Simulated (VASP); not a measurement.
# BP2 in VASP: notebook

BP2 is run at these levels: PBE; tasks: single point, relaxation of cell and atoms.

Everything below comes from runs of VASP 6.6.1. Logs are shortened: lines on timing, memory, paths and dates and some standing lists are left out, and cuts for length are marked.

**1. The cell of the first run**

The cell holds a slab with vacuum, 6 atoms: a = 3.032 Å, b = 3.032 Å, c = 18.983 Å, α = 90.00°, β = 90.00°, γ = 120.00°.

The cell was generated, and may not be a known phase.

**2. Single point, PBE**

Input file INCAR:

```
ALGO     = Normal         # electronic algorithm
EDIFF    = 1E-6           # SCF threshold, eV
ENCUT    = 500            # plane-wave cutoff, eV
GGA      = PE             # functional
GGA_COMPAT= False        
ISIF     = 2              # what is computed and relaxed
ISMEAR   = 0              # smearing method
LASPH    = True           # aspherical terms in the spheres
LCHARG   = False          # write CHGCAR
LREAL    = False          # projectors in reciprocal space
LWAVE    = False          # write WAVECAR
NBANDS   = 22             # bands
NELM     = 120            # most SCF steps
PREC     = Accurate       # precision mode
SIGMA    = 0.2            # smearing width, eV
```

Input file KPOINTS:

```
k-points
0
Gamma
  7 7 1
```

Input file POSCAR:

```
BP2
1.0
    3.0317769788     -0.0000000032      0.0000000000
   -1.5158884867      2.6255958838      0.0000000000
    0.0000000000      0.0000000000     18.9831389319
B P
2 4
Direct
    0.6666666667      0.3333333333      0.1712277753
    0.3333333333      0.6666666667      0.8287722247
    0.3333333333      0.6666666667      0.2317067901
    0.6666666667      0.3333333333      0.8894695729
    0.3333333333      0.6666666667      0.1105304271
    0.6666666667      0.3333333333      0.7682932099
```

Potentials or basis: VASP PAW PBE potentials, release 64 (B, P).

The run is started by

```bash
$ cat potpaw_PBE.64/B/POTCAR potpaw_PBE.64/P/POTCAR > POTCAR
$ mpirun -np 1 vasp_std > vasp.out
```

OUTCAR:

```text
EDIFF = 1E-6
   ENCUT = 500
   GGA = PE
   ISIF = 2
   ISMEAR = 0
   LASPH = True
   LREAL = False
   NELM = 120
   PREC = Accurate

 ion  position               nearest neighbor table
   1  0.667  0.333  0.171-   3 2.09   3 2.09   3 2.09   5 2.10   5 2.10   5 2.10
   2  0.333  0.667  0.829-   6 2.09   6 2.09   6 2.09   4 2.10   4 2.10   4 2.10
   3  0.333  0.667  0.232-   1 2.09   1 2.09   1 2.09   5 2.30
   4  0.667  0.333  0.889-   2 2.10   2 2.10   2 2.10   6 2.30
   5  0.333  0.667  0.111-   1 2.10   1 2.10   1 2.10   3 2.30
   6  0.667  0.333  0.768-   2 2.09   2 2.09   2 2.09   4 2.30

  LATTYP: Found a hexagonal cell.
 ALAT       =     3.0317769788
 C/A-ratio  =     6.2613902885

  Lattice vectors:

 A1 = (   3.0317769788,  -0.0000000032,   0.0000000000)
 A2 = (  -1.5158884867,   2.6255958838,   0.0000000000)
 A3 = (   0.0000000000,   0.0000000000,  18.9831389319)

Analysis of symmetry for initial positions (statically):
=====================================================================
 Subroutine PRICEL returns:
 Original cell was already a primitive cell.

 Routine SETGRP: Setting up the symmetry group for a
 hexagonal supercell.

 Subroutine GETGRP returns: Found 12 space group operations
 (whereof 12 operations were pure point group operations)
 out of a pool of 24 trial point group operations.

The static configuration has the point symmetry D_3d.

Analysis of symmetry for dynamics (positions and initial velocities):
=====================================================================
 Subroutine PRICEL returns:
 Original cell was already a primitive cell.

 Routine SETGRP: Setting up the symmetry group for a
 hexagonal supercell.

 Subroutine GETGRP returns: Found 12 space group operations
 (whereof 12 operations were pure point group operations)
 out of a pool of 24 trial point group operations.

The dynamic configuration has the point symmetry D_3d.

 Subroutine INISYM returns: Found 12 space group operations
 (whereof 12 operations are pure point group operations),
 and found     1 'primitive' translations

----------------------------------------------------------------------------------------

                                     Primitive cell

  volume of cell :     151.1100

  direct lattice vectors                    reciprocal lattice vectors
     3.031776979 -0.000000003  0.000000000     0.329839565  0.190432961  0.000000000
    -1.515888487  2.625595884  0.000000000     0.000000000  0.380865923  0.000000000
[... 79 lines left out ...]
   NSW    =      0    number of steps for IOM
   IBRION =     -1    ionic relax: 0-MD 1-quasi-New 2-CG
   NFREE  =      0    steps in history (QN), initial steepest desc. (CG)
   ISIF   =      2    stress and relaxation
   ISYM   =      2    0-nonsym 1-usesym 2-fastsym
   POTIM  = 0.5000    time-step for ionic-motion
   TEBEG  =    0.0;   TEEND  =   0.0 temperature during run
   PSTRESS=    0.0 pullay stress
   NELECT =      26.0000    total number of electrons
   NUPDOWN=      -1.0000    fix difference up-down
   EMIN   =  10.00;   EMAX   =-10.00  energy-range for DOS
   EFERMI =   0.00;   METHOD = LEGACY
   ISMEAR =     0;   SIGMA  =   0.20  broadening in eV -4-tet -1-fermi 0-gaus
   EFERMI_NEDOS =   21; number of points for ismear=-14 and -15
   IALGO  =     38    algorithm
   IMIX   =      4    mixing-type and parameters
     AMIX     =   0.40;   BMIX     =  1.00
     AMIX_MAG =   1.60;   BMIX_MAG =  1.00
  volume/ion in A,a.u.               =      25.18       169.96
  Fermi-wavevector in a.u.,A,eV,Ry     =   0.910545  1.720681 11.280492  0.829093
  Thomas-Fermi vector in A             =   2.034720
   LORBIT       =      0    0 simple, 1 ext, 2 COOP (PROOUT), +10 PAW based schemes
   GGA     = PE    functional components
   LHFCALC =     F    Hartree Fock is set to
   AEXX    =    0.0000 exact exchange contribution
   IVDW    =     0    specifies the selected vdW correction
   LEPSILON=     F    determine dielectric tensor
   LRPA    =     F    only Hartree local field effects (RPA)
 non-spin polarized calculation
 Gauss-broadening in eV      SIGMA  =   0.20
  energy-cutoff  :      500.00
  volume of cell :      151.11
 maximum number of plane-waves:      3897
 NGX is ok and might be reduce to    24

 number of electron      25.9999998 magnetization

 Free energy of the ion-electron system (eV)
  ---------------------------------------------------
  ext. energy  EPLUGINS =         0.00000000
  ---------------------------------------------------
  free energy    TOTEN  =       -32.32457491 eV

  energy without entropy =      -32.31420837  energy(sigma->0) =      -32.31939164

 E-fermi :   2.6190     XC(G=0):  -6.6930

 val. band max:        2.0539939308   @ k =   0.2857   0.1429   0.0000
 cond. band min:       2.7869092926   @ k =   0.2857   0.0000   0.0000
 fundamental gap:      0.7329153618
 Fermi energy:         2.6190050499

 k-point     1 :       0.0000    0.0000    0.0000
  band No.  band energies     occupation
      1     -14.3991      2.00000
      2     -14.3932      2.00000
      3      -9.8635      2.00000
      4      -9.8144      2.00000
      5      -3.8749      2.00000
      6      -3.5709      2.00000
[... 189 lines left out ...]
     21       8.8082      0.00000
     22       9.0403      0.00000

------------------------ aborting loop because EDIFF is reached ----------------------------------------

  FORCE on cell =-STRESS in cart. coord.  units (eV):
  Direction    XX          YY          ZZ          XY          YZ          ZX
  --------------------------------------------------------------------------------------
  -------------------------------------------------------------------------------------
  Total        0.1572048      0.1572048     -0.3931765     -0.0000000      0.0000000     -0.0000000
  in kB        1.6667988      1.6667988     -4.1687411     -0.0000000      0.0000000     -0.0000000
  external PRESSURE =      -0.2783812 kB  Pullay stress =       0.0000000 kB

 VOLUME and BASIS-vectors are now :
 -----------------------------------------------------------------------------
  energy-cutoff  :      500.00
  volume of cell :      151.11
      direct lattice vectors                 reciprocal lattice vectors
     3.031776979 -0.000000003  0.000000000     0.329839565  0.190432961  0.000000000
    -1.515888487  2.625595884  0.000000000     0.000000000  0.380865923  0.000000000
     0.000000000  0.000000000 18.983138932     0.000000000  0.000000000  0.052678327

 POSITION                                       TOTAL-FORCE (eV/Angst)
 -----------------------------------------------------------------------------------
      1.51589      0.87520      3.25044        -0.000000     -0.000000     -0.003158
      0.00000      1.75040     15.73270        -0.000000     -0.000000      0.003158
      0.00000      1.75040      4.39852         0.000000     -0.000000     -0.081824
      1.51589      0.87520     16.88492         0.000000     -0.000000     -0.088719
      0.00000      1.75040      2.09821         0.000000      0.000000      0.088719
      1.51589      0.87520     14.58462        -0.000000      0.000000      0.081824
 -----------------------------------------------------------------------------------
    total drift:                               -0.000000     -0.000000      0.000000

  FREE ENERGIE OF THE ION-ELECTRON SYSTEM (eV)
  ---------------------------------------------------
  free  energy   TOTEN  =       -32.3245749091 eV

  energy  without entropy=      -32.3142083691  energy(sigma->0) =      -32.31939164
```

OSZICAR:

```text
N       E                     dE             d eps       ncg     rms          rms(c)
DAV:   1     0.119710319085E+03    0.11971E+03   -0.10099E+04   352   0.934E+02
DAV:   2    -0.233322907029E+02   -0.14304E+03   -0.13654E+03   472   0.176E+02
DAV:   3    -0.334934088303E+02   -0.10161E+02   -0.99489E+01   450   0.487E+01
DAV:   4    -0.337376677427E+02   -0.24426E+00   -0.24376E+00   496   0.843E+00
DAV:   5    -0.337433726520E+02   -0.57049E-02   -0.57037E-02   560   0.116E+00    0.129E+01
DAV:   6    -0.323795704069E+02    0.13638E+01   -0.28102E+00   436   0.810E+00    0.638E+00
DAV:   7    -0.323512453522E+02    0.28325E-01   -0.11404E+00   466   0.468E+00    0.194E+00
DAV:   8    -0.323258358252E+02    0.25410E-01   -0.14267E-01   436   0.200E+00    0.432E-01
DAV:   9    -0.323250703439E+02    0.76548E-03   -0.13312E-02   500   0.639E-01    0.230E-01
DAV:  10    -0.323245044602E+02    0.56588E-03   -0.19711E-03   486   0.240E-01    0.148E-01
DAV:  11    -0.323236633751E+02    0.84109E-03   -0.16000E-03   474   0.183E-01    0.616E-02
DAV:  12    -0.323237940633E+02   -0.13069E-03   -0.98957E-05   488   0.492E-02    0.409E-02
DAV:  13    -0.323240535692E+02   -0.25951E-03   -0.16723E-04   438   0.480E-02    0.243E-02
DAV:  14    -0.323243098950E+02   -0.25633E-03   -0.12775E-04   442   0.496E-02    0.284E-02
DAV:  15    -0.323245523399E+02   -0.24244E-03   -0.47159E-05   436   0.304E-02    0.759E-03
DAV:  16    -0.323245627941E+02   -0.10454E-04   -0.20297E-06   412   0.795E-03    0.415E-03
DAV:  17    -0.323245740889E+02   -0.11295E-04   -0.17990E-06   404   0.595E-03    0.128E-03
DAV:  18    -0.323245749091E+02   -0.82018E-06   -0.21170E-07   354   0.252E-03
   1 F= -.32324575E+02 E0= -.32319392E+02  d E =-.103665E-01
```

stdout:

```text
POSCAR found type information on POSCAR B P
 POSCAR found :  2 types and       6 ions
 scaLAPACK will be used
 LDA part: xc-table for (Slater+PW92), standard interpolation
 POSCAR, INCAR and KPOINTS ok, starting setup
 FFT: planning ... GRIDC
 FFT: planning ... GRID_SOFT
 FFT: planning ... GRID
 WAVECAR not read
 entering main loop
```

It took 38 s on 1 thread of Intel Xeon 8481C, shared host; peak memory 0.25 GiB.

What came out:

```yaml
Free_energy: -32.3246 eV
Largest_force: 0.089 eV/Å
Band_gap_on_the_k_mesh: zero (bands 13 and 14 overlap by 5.73 eV)
```

Forces in eV/Å, atoms in the order of the input:
```
B    0.000  0.000 -0.003
B    0.000  0.000  0.003
P    0.000  0.000 -0.082
P    0.000  0.000 -0.089
P    0.000  0.000  0.089
P    0.000  0.000  0.082
```

Caveat: there is no dipole correction, which matters where the two faces differ.

(Part 1 of 2 ends here.)

The gap in the log of VASP goes by the Fermi energy; the results here count the filled bands.